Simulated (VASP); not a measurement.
C:

```
C
1.0
    -1.44616    1.44616    2.95336
     1.44616   -1.44616    2.95336
     1.44616    1.44616   -2.95336
C
4
Cartesian
  0.9019 -0.5442 2.9534
  0.5442 1.9904 0.0000
  0.5442 0.9019 2.9534
  0.9019 0.5442 0.0000
```

The cell was generated, and may not be a known phase.

```yaml
Program: VASP 6.6.1
Task: relaxation of cell and atoms
Functional: PBE
Potentials_or_basis: VASP PAW PBE potentials, release 64 (C_h)
Cutoff: 1300 eV
k_mesh: 8 × 8 × 8
Occupations: gaussian, width 0.1 eV
Spin: no spin polarisation
```

At the start: pressure 111.3 GPa; volume 6.18 Å³/atom.

**Question.** Where does the relaxation end?

**Answer.** Over 21 steps the energy falls by 1615.8 meV/atom and the volume is 9.86 Å³/atom (+59.7 %); space group I4/mcm (No. 140, to 0.1 Å) before, P4/mmm (No. 123, to 0.1 Å).

Step by step:
| step | energy change (eV) | largest force (eV/Å) | pressure (GPa) | volume (Å³) |
| --- | --- | --- | --- | --- |
| 1 | 0.0000 | 3.2327 | 111.25 | 24.71 |
| 2 | -2.2563 | 1.7245 | -45.87 | 42.50 |
| 3 | -4.5503 | 3.8056 | -21.17 | 33.98 |
| 4 | -4.5865 | 4.1178 | -12.85 | 32.94 |
| 5 | -5.9808 | 0.6968 | -24.12 | 34.22 |
| 6 | -6.0513 | 0.1637 | -23.15 | 34.01 |
| 7 | -5.8545 | 0.7752 | 43.37 | 29.08 |
| 8 | -6.3669 | 0.1881 | 0.26 | 31.72 |
| 9 | -6.3672 | 0.1995 | 0.99 | 31.66 |
| 10 | -6.3671 | 0.2085 | 1.59 | 31.61 |
| 11 | -6.3775 | 0.0013 | 2.06 | 31.83 |
| 12 | -6.3812 | 0.2392 | 2.63 | 32.08 |
| 13 | -6.3881 | 0.2462 | 1.74 | 32.41 |
| 14 | -6.4044 | 0.2671 | -0.77 | 33.39 |
| 15 | -6.4145 | 0.3077 | -5.33 | 35.39 |
| 16 | -6.4178 | 0.2974 | -5.16 | 35.53 |
| 17 | -6.4266 | 0.2665 | -4.63 | 35.94 |
| 18 | -6.4411 | 0.2043 | -3.49 | 36.75 |
| 19 | -6.4597 | 0.0776 | -1.38 | 38.36 |
| 20 | -6.4522 | 0.1831 | 2.45 | 41.51 |
| 21 | -6.4633 | 0.0093 | 0.00 | 39.45 |

Final structure:
```cif
data_structure
_symmetry_space_group_name_H-M 'P 1'
_symmetry_Int_Tables_number 1
_cell_length_a 4.3992
_cell_length_b 4.3992
_cell_length_c 4.3992
_cell_angle_alpha 136.769
_cell_angle_beta 136.769
_cell_angle_gamma 62.794
_cell_volume 39.45
loop_
_atom_site_label
_atom_site_type_symbol
_atom_site_fract_x
_atom_site_fract_y
_atom_site_fract_z
_atom_site_occupancy
C1 C 0.24993 0.74993 0.99986 1
C2 C 0.75007 0.25007 0.00014 1
C3 C 0.74993 0.75007 0.50000 1
C4 C 0.25007 0.24993 0.50000 1
```

Caveat: the volume moved by over 15 % at a fixed basis, so the end points are rough.

The PBE cell relaxation behind this (4 atoms in its input) needed 15 min of wall time on one MPI rank of Intel Xeon Platinum 8259CL (Skylake/Cascade Lake). Launch command: `mpirun -np 1 vasp_std > vasp.out`. The host was shared with other jobs, which can slow a run.
